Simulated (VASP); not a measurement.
# AlAs5 (F-43m) in VASP: relaxation of cell and atoms with PBE

Aim: the relaxation of cell and atoms of AlAs5 with PBE.

Everything below comes from runs of VASP 6.6.1. Logs are shortened: lines on timing, memory, paths and dates and some standing lists are left out, and cuts for length are marked.

## Step 1: The cell of the first run

It takes space group F-43m (No. 216, cubic). Conventional cell: a = 8.056 Å, b = 8.056 Å, c = 8.056 Å, α = 90.00°, β = 90.00°, γ = 90.00°. Within 4.4 Å of Al (site symmetry -43m) lie 16 As at 3.34 to 3.49 Å. Within 3.8 Å of As (site symmetry 3m) lie 9 As at 2.85 to 3.34 Å and 3 Al at 3.34 Å. As (site symmetry -43m) has 12 As at 3.34 Å and 4 Al at 3.49 Å within 4.4 Å.

The cell was generated, and may not be a known phase.

## Step 2: Relaxation of cell and atoms, PBE

INCAR reads:

```
PREC     = Accurate       # precision mode
ENCUT    = 500            # plane-wave cutoff, eV
EDIFF    = 1E-7           # SCF threshold, eV
ISMEAR   = 0              # smearing method
SIGMA    = 0.1            # smearing width, eV
LREAL    = F              # projectors in reciprocal space
LASPH    = T              # aspherical terms in the spheres
NELM     = 120            # most SCF steps
ALGO     = Normal         # electronic algorithm
ISIF     = 3              # what is computed and relaxed
LWAVE    = F              # write WAVECAR
LCHARG   = F              # write CHGCAR
GGA      = PE             # functional
IBRION   = 2              # ionic algorithm
NSW      = 90             # ionic steps
EDIFFG   = -0.04          # ionic threshold
GGA_COMPAT= F            
NELMIN   = 4
```

KPOINTS reads:

```
regular mesh
0
Gamma
  4 4 4
```

POSCAR reads:

```
AlAs5
1.0
    0.0000000000      4.0279297700      4.0279297700
    4.0279297700      0.0000000000      4.0279297700
    4.0279297700      4.0279297700      0.0000000000
Al As
1 5
Direct
    0.0000000000      0.0000000000      0.0000000000
    0.3750000000      0.3750000000      0.8750000000
    0.3750000000      0.8750000000      0.3750000000
    0.8750000000      0.3750000000      0.3750000000
    0.3750000000      0.3750000000      0.3750000000
    0.7500000000      0.7500000000      0.7500000000
```

Potentials or basis: VASP PAW PBE potentials, release 64 (Al, As).

The run is started by

```sh
$ cat potpaw_PBE.64/Al/POTCAR potpaw_PBE.64/As/POTCAR > POTCAR
$ mpirun -np 1 vasp_std > vasp.out
```

OUTCAR:

```text
PREC = Accurate
   ENCUT = 500
   EDIFF = 1E-7
   ISMEAR = 0
   LREAL = F
   LASPH = T
   NELM = 120
   ISIF = 3
   GGA = PE
   IBRION = 2
   NSW = 90
   EDIFFG = -0.04
   NELMIN = 4

 ion  position               nearest neighbor table
   1  0.000  0.000  0.000-
   2  0.375  0.375  0.875-   5 2.85   3 2.85   4 2.85   5 2.85   3 2.85   4 2.85
   3  0.375  0.875  0.375-   5 2.85   2 2.85   2 2.85   4 2.85   5 2.85   4 2.85
   4  0.875  0.375  0.375-   5 2.85   2 2.85   3 2.85   2 2.85   3 2.85   5 2.85
   5  0.375  0.375  0.375-   2 2.85   3 2.85   4 2.85   2 2.85   3 2.85   4 2.85
   6  0.750  0.750  0.750-

  LATTYP: Found a face centered cubic cell.
 ALAT       =     8.0558595400

  Lattice vectors:

 A1 = (   0.0000000000,   4.0279297700,   4.0279297700)
 A2 = (   4.0279297700,   0.0000000000,   4.0279297700)
 A3 = (   4.0279297700,   4.0279297700,   0.0000000000)

Analysis of symmetry for initial positions (statically):
=====================================================================
 Subroutine PRICEL returns:
 Original cell was already a primitive cell.

 Routine SETGRP: Setting up the symmetry group for a
 face centered cubic supercell.

 Subroutine GETGRP returns: Found 24 space group operations
 (whereof 24 operations were pure point group operations)
 out of a pool of 48 trial point group operations.

The static configuration has the point symmetry T_d .

Analysis of symmetry for dynamics (positions and initial velocities):
=====================================================================
 Subroutine PRICEL returns:
 Original cell was already a primitive cell.

 Routine SETGRP: Setting up the symmetry group for a
 face centered cubic supercell.

 Subroutine GETGRP returns: Found 24 space group operations
 (whereof 24 operations were pure point group operations)
 out of a pool of 48 trial point group operations.

The dynamic configuration has the point symmetry T_d .

 Subroutine INISYM returns: Found 24 space group operations
 (whereof 24 operations are pure point group operations),
 and found     1 'primitive' translations

----------------------------------------------------------------------------------------

                                     Primitive cell

  volume of cell :     130.7000

  direct lattice vectors                    reciprocal lattice vectors
     0.000000000  4.027929770  4.027929770    -0.124133247  0.124133247  0.124133247
     4.027929770  0.000000000  4.027929770     0.124133247 -0.124133247  0.124133247
     4.027929770  4.027929770  0.000000000     0.124133247  0.124133247 -0.124133247

  length of vectors
     5.696352909  5.696352909  5.696352909     0.215005090  0.215005090  0.215005090

  position of ions in fractional coordinates (direct lattice)
     0.000000000  0.000000000  0.000000000
     0.375000000  0.375000000  0.875000000
     0.375000000  0.875000000  0.375000000
     0.875000000  0.375000000  0.375000000
     0.375000000  0.375000000  0.375000000
     0.750000000  0.750000000  0.750000000

  ion indices of the primitive-cell ions
   primitive index   ion index
                 1           1
                 2           2
                 3           3
                 4           4
                 5           5
                 6           6

----------------------------------------------------------------------------------------

 KPOINTS: regular mesh

Automatic generation of k-mesh.
 Grid dimensions read from file:
 generate k-points for:    4    4    4

 Generating k-lattice:

  Cartesian coordinates                     Fractional coordinates (reciprocal lattice)
    -0.031033312  0.031033312  0.031033312     0.250000000  0.000000000  0.000000000
     0.031033312 -0.031033312  0.031033312     0.000000000  0.250000000  0.000000000
     0.031033312  0.031033312 -0.031033312     0.000000000  0.000000000  0.250000000

  Length of vectors
     0.053751273  0.053751273  0.053751273

  Shift w.r.t. Gamma in fractional coordinates (k-lattice)
     0.000000000  0.000000000  0.000000000

 Subroutine IBZKPT returns following result:
 ===========================================

 Found      8 irreducible k-points:

 Following reciprocal coordinates:
            Coordinates               Weight
  0.000000  0.000000  0.000000      1.000000
  0.250000  0.000000  0.000000      8.000000
  0.500000  0.000000  0.000000      4.000000
  0.250000  0.250000  0.000000      6.000000
  0.500000  0.250000  0.000000     24.000000
 -0.250000  0.250000  0.000000     12.000000
  0.500000  0.500000  0.000000      3.000000
 -0.250000  0.500000  0.250000      6.000000
   k-points           NKPTS =      8   k-points in BZ     NKDIM =      8   number of bands    NBANDS=     18
   number of dos      NEDOS =    301   number of ions     NIONS =      6
   total plane-waves  NPLWV =  74088
   dimension x,y,z NGX =    42 NGY =   42 NGZ =   42
   dimension x,y,z NGXF=    84 NGYF=   84 NGZF=   84
   ions per type =               1   5
   NGX,Y,Z   is equivalent  to a cutoff of  12.26, 12.26, 12.26 a.u.
   NGXF,Y,Z  is equivalent  to a cutoff of  24.52, 24.52, 24.52 a.u.
 SYSTEM =  unknown system
   PREC   = accura    normal or accurate (medium, high low for compatibility)
   ISTART =      0    job   : 0-new  1-cont  2-samecut
   ICHARG =      2    charge: 1-file 2-atom 10-const
   ISPIN  =      1    spin polarized calculation?
   LNONCOLLINEAR =      F non collinear calculations
   LSORBIT =      F    spin-orbit coupling
   LASPH  =      T    aspherical Exc in radial PAW
   ENCUT  =  500.0 eV  36.75 Ry    6.06 a.u.  10.39 10.39 10.39*2*pi/ulx,y,z
   NELM   =    120;   NELMIN=  4; NELMDL= -5     # of ELM steps
   EDIFF  = 0.1E-06   stopping-criterion for ELM
   LREAL  =      F    real-space projection
   EDIFFG = -.4E-01   stopping-criterion for IOM
   NSW    =     90    number of steps for IOM
   IBRION =      2    ionic relax: 0-MD 1-quasi-New 2-CG
   NFREE  =      1    steps in history (QN), initial steepest desc. (CG)
   ISIF   =      3    stress and relaxation
   ISYM   =      2    0-nonsym 1-usesym 2-fastsym
   POTIM  = 0.5000    time-step for ionic-motion
   TEBEG  =    0.0;   TEEND  =   0.0 temperature during run
   PSTRESS=    0.0 pullay stress
   NELECT =      28.0000    total number of electrons
   NUPDOWN=      -1.0000    fix difference up-down
   EMIN   =  10.00;   EMAX   =-10.00  energy-range for DOS
   EFERMI =   0.00;   METHOD = LEGACY
   ISMEAR =     0;   SIGMA  =   0.10  broadening in eV -4-tet -1-fermi 0-gaus
   EFERMI_NEDOS =   21; number of points for ismear=-14 and -15
   IALGO  =     38    algorithm
   IMIX   =      4    mixing-type and parameters
     AMIX     =   0.40;   BMIX     =  1.00
     AMIX_MAG =   1.60;   BMIX_MAG =  1.00
  volume/ion in A,a.u.               =      21.78       147.00
  Fermi-wavevector in a.u.,A,eV,Ry     =   0.979570  1.851119 13.055579  0.959558
  Thomas-Fermi vector in A             =   2.110434
   LORBIT       =      0    0 simple, 1 ext, 2 COOP (PROOUT), +10 PAW based schemes
   GGA     = PE    functional components
   LHFCALC =     F    Hartree Fock is set to
   AEXX    =    0.0000 exact exchange contribution
   IVDW    =     0    specifies the selected vdW correction
   LEPSILON=     F    determine dielectric tensor
   LRPA    =     F    only Hartree local field effects (RPA)
 conjugate gradient relaxation of ions
 non-spin polarized calculation
 Gauss-broadening in eV      SIGMA  =   0.10
  energy-cutoff  :      500.00
  volume of cell :      130.70
 maximum number of plane-waves:      3341
 NGX is ok and might be reduce to    42
   NGX = 21   NGY = 21   NGZ = 21

--------------------------------------- Ionic step        1  -------------------------------------------

 number of electron      28.0000000 magnetization

 Free energy of the ion-electron system (eV)
  ---------------------------------------------------
  ext. energy  EPLUGINS =         0.00000000
  ---------------------------------------------------
  free energy    TOTEN  =       -24.17301455 eV

  energy without entropy =      -24.15018480  energy(sigma->0) =      -24.16159968

 E-fermi :   5.0320     XC(G=0):  -9.9869

 val. band max:        5.0237011925   @ k =   0.2500   0.0000   0.0000
 cond. band min:       5.0834678954   @ k =   0.5000   0.5000   0.0000
 fundamental gap:      0.0597667029
 Fermi energy:         5.0319597100

 k-point     1 :       0.0000    0.0000    0.0000
  band No.  band energies     occupation
      1      -9.0203      2.00000
      2      -4.6833      2.00000
      3      -4.1438      2.00000
      4      -4.1438      2.00000
      5      -4.1438      2.00000
      6      -1.7006      2.00000
[... 10 lines left out ...]
     17       8.3664      0.00000
     18       8.3744      0.00000

 k-point     2 :       0.2500    0.0000    0.0000
  band No.  band energies     occupation
      1      -8.6899      2.00000
      2      -5.6104      2.00000
      3      -4.6209      2.00000
      4      -4.2468      2.00000
      5      -4.2468      2.00000
      6      -0.8128      2.00000
[... 10 lines left out ...]
     17       6.6217      0.00000
     18       6.6262      0.00000
[... 266 lines left out ...]
 POSITION                                       TOTAL-FORCE (eV/Angst)
 -----------------------------------------------------------------------------------
      0.00000      0.00000      0.00000        -0.000000     -0.000000     -0.000000
      4.89053      4.89053      2.93869        -0.039466     -0.039466      0.039466
      4.89053      2.93869      4.89053        -0.039466      0.039466     -0.039466
      2.93869      4.89053      4.89053         0.039466     -0.039466     -0.039466
      2.93869      2.93869      2.93869         0.039466      0.039466      0.039466
      5.87192      5.87192      5.87192        -0.000000     -0.000000     -0.000000
 -----------------------------------------------------------------------------------
    total drift:                               -0.000000     -0.000000     -0.000000

  FREE ENERGIE OF THE ION-ELECTRON SYSTEM (eV)
  ---------------------------------------------------
  free  energy   TOTEN  =       -24.3622309112 eV

  energy  without entropy=      -24.3440272345  energy(sigma->0) =      -24.35312907

--------------------------------------- Ionic step        5  -------------------------------------------

 number of electron      27.9999998 magnetization

 Free energy of the ion-electron system (eV)
  ---------------------------------------------------
  ext. energy  EPLUGINS =         0.00000000
  ---------------------------------------------------
  free energy    TOTEN  =       -24.36289002 eV

  energy without entropy =      -24.34520689  energy(sigma->0) =      -24.35404846

 E-fermi :   5.9375     XC(G=0): -10.3437

 val. band max:        5.8982524757   @ k =  -0.2500   0.5000   0.2500
 cond. band min:       5.9636434444   @ k =   0.2500   0.0000   0.0000
 fundamental gap:      0.0653909687
 Fermi energy:         5.9374913929

 k-point     1 :       0.0000    0.0000    0.0000
  band No.  band energies     occupation
      1      -8.8312      2.00000
      2      -3.8417      2.00000
      3      -3.2972      2.00000
      4      -3.2972      2.00000
      5      -3.2972      2.00000
      6      -1.4470      2.00000
[... 10 lines left out ...]
     17       9.4847      0.00000
     18       9.4847      0.00000

 k-point     2 :       0.2500    0.0000    0.0000
  band No.  band energies     occupation
      1      -8.4712      2.00000
      2      -5.0593      2.00000
      3      -3.8447      2.00000
      4      -3.4397      2.00000
      5      -3.4397      2.00000
      6      -0.3954      2.00000
[... 10 lines left out ...]
     17       7.5854      0.00000
     18       7.5854      0.00000
[... 137 lines left out ...]
 VOLUME and BASIS-vectors are now :
 -----------------------------------------------------------------------------
  energy-cutoff  :      500.00
  volume of cell :      119.99
      direct lattice vectors                 reciprocal lattice vectors
    -0.000000000  3.914769473  3.914769473    -0.127721441  0.127721441  0.127721441
     3.914769473 -0.000000000  3.914769473     0.127721441 -0.127721441  0.127721441
     3.914769473  3.914769473 -0.000000000     0.127721441  0.127721441 -0.127721441

 POSITION                                       TOTAL-FORCE (eV/Angst)
 -----------------------------------------------------------------------------------
      3.91477      7.82954      3.91477        -0.000000     -0.000000     -0.000000
      4.88895      4.88895      2.94059        -0.022763     -0.022763      0.022763
      4.88895      2.94059      4.88895        -0.022763      0.022763     -0.022763
      2.94059      4.88895      4.88895         0.022763     -0.022763     -0.022763
      2.94059      2.94059      2.94059         0.022763      0.022763      0.022763
      5.87215      5.87215      5.87215        -0.000000     -0.000000     -0.000000
 -----------------------------------------------------------------------------------
    total drift:                               -0.000000     -0.000000     -0.000000

  FREE ENERGIE OF THE ION-ELECTRON SYSTEM (eV)
  ---------------------------------------------------
  free  energy   TOTEN  =       -24.3628900249 eV

  energy  without entropy=      -24.3452068902  energy(sigma->0) =      -24.35404846

 reached required accuracy - stopping structural energy minimisation
```

Wall time 1.9 min (1 thread of Intel Xeon 8481C, shared host); peak memory 0.27 GiB.

What came out:

* Free energy: -24.3629 eV
* Relaxed volume: 20.00 Å³/atom
* Relaxed cell: a = 5.536 Å, b = 5.536 Å, c = 5.536 Å, α = 60.00°, β = 60.00°, γ = 60.00°
* Space group after relaxing (to 0.1 Å): F-43m (No. 216)
* Energy gained by relaxing: 31.6 meV/atom
* Ionic steps: 5
* Pressure after relaxing: -0.1 GPa
* Band gap on the k mesh: zero (bands 14 and 15 overlap by 1.74 eV)

Step by step:
| step | energy change (eV) | largest force (eV/Å) | pressure (GPa) | volume (Å³) |
| --- | --- | --- | --- | --- |
| 1 | 0.0000 | 0.1204 | -5.09 | 130.70 |
| 2 | -0.1835 | 0.0439 | 1.10 | 118.05 |
| 3 | -0.1893 | 0.0659 | 0.03 | 119.76 |
| 4 | -0.1892 | 0.0684 | -0.09 | 119.98 |
| 5 | -0.1899 | 0.0394 | -0.09 | 119.99 |

Final structure:
```cif
data_structure
_symmetry_space_group_name_H-M 'P 1'
_symmetry_Int_Tables_number 1
_cell_length_a 5.5363
_cell_length_b 5.5363
_cell_length_c 5.5363
_cell_angle_alpha 60.000
_cell_angle_beta 60.000
_cell_angle_gamma 60.000
_cell_volume 119.99
loop_
_atom_site_label
_atom_site_type_symbol
_atom_site_fract_x
_atom_site_fract_y
_atom_site_fract_z
_atom_site_occupancy
Al1 Al 0.00000 0.00000 0.00000 1
As1 As 0.37558 0.37558 0.87327 1
As2 As 0.37558 0.87327 0.37558 1
As3 As 0.87327 0.37558 0.37558 1
As4 As 0.37558 0.37558 0.37558 1
As5 As 0.75000 0.75000 0.75000 1
```

Levels at points of the mesh, in eV from the Fermi level:
```
           k point  band 10  band 11  band 12  band 13  band 14  band 15  band 16  band 17  band 18
(0.00, 0.00, 0.00)    -3.01    -3.01    -2.81    -1.64    -1.64    -1.64     3.55     3.55     3.55
(0.50, 0.00, 0.00)    -1.93    -1.93    -1.48    -1.25    -1.25     0.36     0.82     1.75     1.75
(0.50, 0.50, 0.00)    -2.10    -1.03    -1.03    -0.79    -0.68    -0.35     0.09     1.08     1.28
```

The gap in the log of VASP goes by the Fermi energy; the results here count the filled bands.